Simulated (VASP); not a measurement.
**Al16HRu16 (a cell with a defect): single point with PBE**

System: Al16HRu16 (a cell with a defect).

```
Al Ru H
1.0
     0.00000    6.00688    6.00688
     6.00688    0.00000    6.00688
     6.00688    6.00688    0.00000
Al Ru H
16 16 1
Cartesian
  -0.0075 0.0084 0.0058
  2.9908 3.0064 2.9591
  2.9908 3.0064 0.0462
  5.9993 6.0153 2.9996
  2.9961 0.0034 3.0049
  5.9942 3.0120 6.0074
  5.9947 3.0049 3.0097
  8.9956 6.0106 6.0026
  -0.0127 3.0120 3.0049
  2.9961 6.0103 6.0073
  2.9888 6.0106 3.0097
  5.9947 9.0118 6.0025
  3.0035 3.0193 6.0299
  5.9730 5.9876 9.2289
  5.9730 5.9876 5.7903
  9.0104 9.0262 8.9892
  1.4933 1.5089 1.5027
  4.4672 4.4832 4.4793
  4.5022 4.5181 1.5027
  7.5182 7.5343 4.4894
  4.4722 1.5266 4.5210
  7.4521 4.5559 7.5096
  7.5178 4.4878 4.4910
  10.4989 7.5101 7.5096
  1.5109 4.4878 4.5212
  4.5411 7.4671 7.5096
  4.4722 7.5335 4.4912
  7.4942 10.5150 7.5096
  4.5202 4.5360 7.5096
  7.5182 7.5343 10.5297
  7.4950 7.5105 7.5096
  10.4741 10.4901 10.5399
  6.2887 6.3165 7.5096
```

* Program: VASP 6.6.1
* Task: single point
* Functional: PBE
* Potentials or basis: VASP PAW PBE potentials, release 64 (Al, Ru_pv, H)
* Cutoff: 520 eV
* k mesh: 2 × 2 × 2
* Occupations: methfessel-paxton, width 0.1 eV
* Spin: no spin polarisation

```yaml
Pressure: 1.1 GPa
Largest_force: 0.027 eV/Å
Band_gap_on_the_k_mesh: zero (an odd number of electrons rules out a gap without spin polarisation)
```

Forces on the atoms (eV/Å):
```
Al   0.001 -0.001  0.002
Al   0.002  0.002  0.004
Al   0.001  0.002 -0.004
Al   0.001 -0.001 -0.002
Al  -0.001  0.001  0.001
Al   0.002 -0.001  0.000
Al   0.003  0.000  0.000
Al   0.003  0.000  0.000
Al   0.002 -0.001 -0.001
Al  -0.001  0.000  0.000
Al   0.002  0.000  0.000
Al   0.002  0.001  0.000
Al  -0.001 -0.003 -0.006
Al   0.000  0.000 -0.006
Al   0.000  0.000  0.007
Al  -0.002 -0.003  0.006
Ru   0.001 -0.002  0.000
Ru  -0.004 -0.004 -0.003
Ru   0.000 -0.002  0.000
Ru   0.001  0.001 -0.002
Ru  -0.003  0.001  0.003
Ru   0.002  0.000  0.000
Ru   0.001 -0.001 -0.001
Ru   0.002  0.000  0.000
Ru   0.001 -0.001  0.001
Ru   0.003 -0.002  0.000
Ru  -0.003  0.002 -0.002
Ru   0.002  0.001  0.000
Ru   0.001  0.002  0.000
Ru   0.001  0.002  0.002
Ru   0.011  0.007  0.000
Ru  -0.004 -0.004  0.003
H   -0.026  0.006  0.000
```

Stress tensor (GPa, compression positive):
```
0.47 0.42 0.00
0.42 0.46 0.00
0.00 0.00 2.24
```

Levels at points of the mesh, in eV from the Fermi level:
```
           k point  band 134  band 135  band 136  band 137  band 138  band 139
(0.00, 0.00, 0.00)     -1.19     -1.19      0.07      0.11      0.11      0.32
(0.50, 0.00, 0.00)     -0.35     -0.31     -0.30     -0.28     -0.27      0.00
(0.00, 0.50, 0.00)     -0.35     -0.31     -0.30     -0.28     -0.27      0.00
(0.00, 0.00, 0.50)     -0.35     -0.32     -0.29     -0.29     -0.27      0.02
(0.50, 0.50, 0.50)     -0.35     -0.32     -0.29     -0.29     -0.27      0.02
(0.50, 0.50, 0.00)     -0.51      0.18      0.21      0.62      0.63      0.64
(0.00, 0.50, 0.50)     -0.52      0.21      0.22      0.37      0.48      0.61
(0.50, 0.00, 0.50)     -0.52      0.21      0.22      0.37      0.48      0.61
```

Wall time 4.5 min on 1 × NVIDIA H100 80GB with 1 thread of AMD EPYC 7R13 Processor (Zen 3), on a shared host, peak memory 1.7 GiB.

Caveat: the k points lie up to 0.45 Å⁻¹ apart, too coarse for converged energies and pressures of a metal.
